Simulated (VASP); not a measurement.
# TePdS in VASP: further runs, part 2 of 2

VASP 6.6.1. Earlier steps stand in the parts before.

## Step 6: Single point, r2SCAN

File POSCAR:

```
TePdS
1.0
    3.9885669859      0.0000000000      0.0000000000
   -1.9942834929      3.4542003345      0.0000000000
    0.0000000000      0.0000000000     30.6553102384
Pd S Te
1 1 1
Direct
    0.3333333333      0.6666666667      0.2943292189
    0.6666666667      0.3333333333      0.3331506889
    0.6666666667      0.3333333333      0.2532810368
```

File INCAR.step1:

```
ALGO = Normal ; DIPOL = 0.5 0.5 0.294
EDIFF = 1E-4 ; ENCUT = 520
GGA = PE ; IDIPOL = 3
ISMEAR = 0 ; LASPH = T
LCHARG = F ; LDIPOL = T
LREAL = F ; LWAVE = T
NBANDS = 18 ; NELM = 80
PREC = Accurate ; SIGMA = 0.01
```

File INCAR.step2:

```
ALGO = Normal ; DIPOL = 0.5 0.5 0.294
EDIFF = 1E-6 ; ENCUT = 520
IDIPOL = 3 ; ISIF = 2
ISMEAR = 0 ; ISTART = 1
LASPH = T ; LCHARG = F
LDIPOL = T ; LMIXTAU = T
LREAL = F ; LWAVE = F
METAGGA = R2SCAN ; NBANDS = 18
NELM = 80 ; PREC = Accurate
SIGMA = 0.01
```

File KPOINTS:

```
k-points
0
Gamma
  6 6 1
```

Potentials or basis: VASP PAW PBE potentials, release 64 (Pd, S, Te).

Launch:

```sh
$ cat potpaw_PBE.64/Pd/POTCAR potpaw_PBE.64/S/POTCAR potpaw_PBE.64/Te/POTCAR > POTCAR
$ cp INCAR.step1 INCAR
$ mpirun -np 1 vasp_std > vasp.out
$ cp INCAR.step2 INCAR
$ mpirun -np 1 vasp_std > vasp.out
```

OUTCAR:

```text
EDIFF = 1E-6
   ENCUT = 520
   ISIF = 2
   ISMEAR = 0
   ISTART = 1
   LASPH = T
   LREAL = F
   METAGGA = R2SCAN
   NELM = 80
   PREC = Accurate

 ion  position               nearest neighbor table
   1  0.333  0.667  0.294-   2 2.59   2 2.59   2 2.59   3 2.62   3 2.62   3 2.62
   2  0.667  0.333  0.333-   3 2.45   1 2.59   1 2.59   1 2.59
   3  0.667  0.333  0.253-   2 2.45   1 2.62   1 2.62   1 2.62

  LATTYP: Found a hexagonal cell.
 ALAT       =     3.9885669859
 C/A-ratio  =     7.6857955117

  Lattice vectors:

 A1 = (   3.9885669859,   0.0000000000,   0.0000000000)
 A2 = (  -1.9942834929,   3.4542003345,   0.0000000000)
 A3 = (   0.0000000000,   0.0000000000,  30.6553102384)

Analysis of symmetry for initial positions (statically):
=====================================================================
 Subroutine PRICEL returns:
 Original cell was already a primitive cell.

 Routine SETGRP: Setting up the symmetry group for a
 hexagonal supercell.

[... 152 lines left out ...]

 E-fermi :  -2.2118     XC(G=0):  -2.0403

 val. band max:       -2.2548926466   @ k =   0.0000   0.0000   0.0000
 cond. band min:      -2.1256070890   @ k =   0.3333   0.3333   0.0000
 fundamental gap:      0.1292855576
 Fermi energy:        -2.2118424971

 k-point     1 :       0.0000    0.0000    0.0000
  band No.  band energies     occupation
      1     -17.7861      2.00000
      2     -14.3906      2.00000
      3      -8.3582      2.00000
      4      -7.7958      2.00000
      5      -7.7958      2.00000
      6      -6.4312      2.00000
[... 124 lines left out ...]
      5      -7.3966      2.00000
      6      -7.1575      2.00000
[... 10 lines left out ...]
     17       5.0254      0.00000
     18       5.0976      0.00000

------------------------ aborting loop because EDIFF is reached ----------------------------------------

 vacuum level on the upper side and lower side of the slab       (xc-potential included)         0.789        -0.793

  FORCE on cell =-STRESS in cart. coord.  units (eV):
  Direction    XX          YY          ZZ          XY          YZ          ZX
  --------------------------------------------------------------------------------------
  -------------------------------------------------------------------------------------
  Total       -0.0373808     -0.0373808      0.0012129     -0.0000000      0.0000000     -0.0000000
  in kB       -0.1418043     -0.1418043      0.0046013     -0.0000000      0.0000000     -0.0000000
  external PRESSURE =      -0.0930025 kB  Pullay stress =       0.0000000 kB

 VOLUME and BASIS-vectors are now :
 -----------------------------------------------------------------------------
  energy-cutoff  :      520.00
  volume of cell :      422.35
      direct lattice vectors                 reciprocal lattice vectors
     3.988566986  0.000000000  0.000000000     0.250716612  0.144751303  0.000000000
    -1.994283493  3.454200334  0.000000000     0.000000000  0.289502606  0.000000000
     0.000000000  0.000000000 30.655310238     0.000000000  0.000000000  0.032620776

 POSITION                                       TOTAL-FORCE (eV/Angst)
 -----------------------------------------------------------------------------------
     -0.00000      2.30280      9.02275         0.000000     -0.000000     -0.003656
      1.99428      1.15140     10.21284        -0.000000      0.000000      0.008682
      1.99428      1.15140      7.76441        -0.000000      0.000000     -0.005026
 -----------------------------------------------------------------------------------
    total drift:                               -0.000000     -0.000000     -0.000204

  FREE ENERGIE OF THE ION-ELECTRON SYSTEM (eV)
  ---------------------------------------------------
  free  energy   TOTEN  =       -56.3603580943 eV

  energy  without entropy=      -56.3603580943  energy(sigma->0) =      -56.36035809

 vacuum level on the upper side and lower side of the slab         2.577         0.968
```

OUTCAR.step1:

```text
EDIFF = 1E-4
   ENCUT = 520
   GGA = PE
   ISMEAR = 0
   LASPH = T
   LREAL = F
   NELM = 80
[... 356 lines left out ...]
      1.99428      1.15140     10.21284        -0.000000     -0.000000      0.161200
      1.99428      1.15140      7.76441         0.000000     -0.000000     -0.311999
 -----------------------------------------------------------------------------------
    total drift:                                0.000000     -0.000000     -0.001832

  FREE ENERGIE OF THE ION-ELECTRON SYSTEM (eV)
  ---------------------------------------------------
  free  energy   TOTEN  =       -12.4664122177 eV

  energy  without entropy=      -12.4664122177  energy(sigma->0) =      -12.46641222

 vacuum level on the upper side and lower side of the slab         1.916         0.639
```

OSZICAR.step1:

```text
N       E                     dE             d eps       ncg     rms          rms(c)
DAV:   1     0.165713243564E+03    0.16571E+03   -0.64425E+03   252   0.830E+02
DAV:   2     0.784945528659E+01   -0.15786E+03   -0.14641E+03   376   0.157E+02
DAV:   3    -0.123615179281E+02   -0.20211E+02   -0.19675E+02   324   0.643E+01
DAV:   4    -0.129903744583E+02   -0.62886E+00   -0.62771E+00   350   0.127E+01
DAV:   5    -0.130056775472E+02   -0.15303E-01   -0.15302E-01   398   0.196E+00    0.129E+01
DAV:   6    -0.125772581076E+02    0.42842E+00   -0.22005E+00   336   0.113E+01    0.782E+00
DAV:   7    -0.126511268505E+02   -0.73869E-01   -0.23505E+00   296   0.114E+01    0.316E+00
DAV:   8    -0.124715915703E+02    0.17954E+00   -0.87942E-01   306   0.841E+00    0.770E-01
DAV:   9    -0.124687532920E+02    0.28383E-02   -0.86227E-02   334   0.183E+00    0.436E-01
DAV:  10    -0.124672879787E+02    0.14653E-02   -0.88060E-03   332   0.607E-01    0.307E-01
DAV:  11    -0.124666807470E+02    0.60723E-03   -0.33116E-03   324   0.282E-01    0.116E-01
DAV:  12    -0.124664501858E+02    0.23056E-03   -0.98889E-04   320   0.180E-01    0.578E-02
DAV:  13    -0.124664122177E+02    0.37968E-04   -0.27731E-04   310   0.850E-02
   1 F= -.12466412E+02 E0= -.12466412E+02  d E =-.122604E-24
```

Wall time 27 min (1 thread of Intel Xeon 8259CL, shared host); peak memory 0.57 GiB.

Results:

```
Free energy            : -56.3604 eV
Largest force          : 0.009 eV/Å
Band gap on the k mesh : 0.13 eV (least direct gap 0.70 eV)
```

Forces in eV/Å, atoms in the order of the input:
```
Pd   0.000  0.000 -0.004
S    0.000  0.000  0.009
Te   0.000  0.000 -0.005
```

Caveat: the PAW data sets were made with another functional, which shifts forces and pressure a little; spin-orbit coupling is left out, which moves the levels of the heavy elements.

## Step 7: The runs side by side

```tsv
level	potentials or basis	gap on the mesh (eV)	largest force (eV/Å)
PBE	VASP PAW PBE potentials, release 64 (Pd, S, Te)	0.20	0.31
LDA	VASP PAW LDA potentials, release 64 (Pd, S, Te)	0.22	0.45
PBEsol	VASP PAW PBE potentials, release 64 (Pd, S, Te)	0.19	0.21
r2SCAN	VASP PAW PBE potentials, release 64 (Pd, S, Te)	0.13	0.01
```

Alike in all rows: task single point; no spin polarisation; cell as given; k mesh 6 × 6 × 1; cutoff (eV) 520; smearing gaussian 0.01 eV.

Caveats: spin-orbit coupling is left out, which moves the levels of the heavy elements; the PAW data sets were made with another functional, which shifts forces and pressure a little (at least some runs).

Absolute energies hang on the potentials; compare differences alone.
